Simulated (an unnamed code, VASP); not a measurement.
## One calculation of Al9N, two programs

```
Al N
1.0
     5.70709    0.00000    0.00000
    -1.42677    9.70148    0.00000
     0.00000    0.00000   22.79037
Al N
18 2
Direct
  0.26622 0.06489 0.17551
  0.76622 0.06489 0.17551
  0.33548 0.34192 0.21920
  0.83548 0.34192 0.21920
  0.14933 0.59733 0.22794
  0.64933 0.59733 0.22794
  0.46318 0.85274 0.23668
  0.96318 0.85274 0.23668
  0.03198 0.12771 0.28083
  0.53198 0.12771 0.28083
  0.09979 0.40422 0.33011
  0.59979 0.40422 0.33011
  0.41440 0.65967 0.33698
  0.91440 0.65967 0.33698
  0.22631 0.91108 0.34493
  0.72631 0.91108 0.34493
  0.29624 0.18141 0.38571
  0.79624 0.18141 0.38571
  0.21348 0.91108 0.44889
  0.73914 0.91108 0.44889
```

Alike in both runs: task single point; functional PBE; k mesh 5 × 3 × 1; occupations gaussian, width 0.1 eV; no spin polarisation.

```csv
,VASP,unnamed code
version,VASP 6.6.1,unnamed code
potentials or method,"VASP PAW PBE potentials, release 64 (Al, N)","scalar-relativistic, plane waves, PAW"
plane-wave cutoff (eV),520,420
valence electrons in the cell,64,64
```

The unnamed code gave:

| Item | Value |
| --- | --- |
| gap on the k mesh at the Fermi level (eV) | none |
| rms of the force components (eV/Å) | 0.761 |
| work function, face that differs most (eV) | 5.99 |

Q: Which values does VASP return?

A: gap on the k mesh at the Fermi level (eV): none; rms of the force components (eV/Å): 0.760; work function, face that differs most (eV): 5.99.

Atom by atom the forces differ by 0.002 eV/Å (rms over components). A gap of «none» marks a metal or a gap that the smearing closes.

Time and hardware:

|  | VASP | unnamed code |
| --- | --- | --- |
| wall time | not given | 23 s |
| run on | 1 core | 1 thread |
| processor | Intel Xeon 8259CL | AMD EPYC 9R45 (Zen 5) |
| launch command | `mpirun -np 1 vasp_std > vasp.out` | `dft run input.yaml --threads 1 --pin off --max-ram 3072MiB --backend cpu --events-out ev --progress --plain --runs-dir out` |

Each run was timed once on a host shared with other jobs, which can slow it. A run may also have computed things that aren't shown. The unnamed code was a development build.
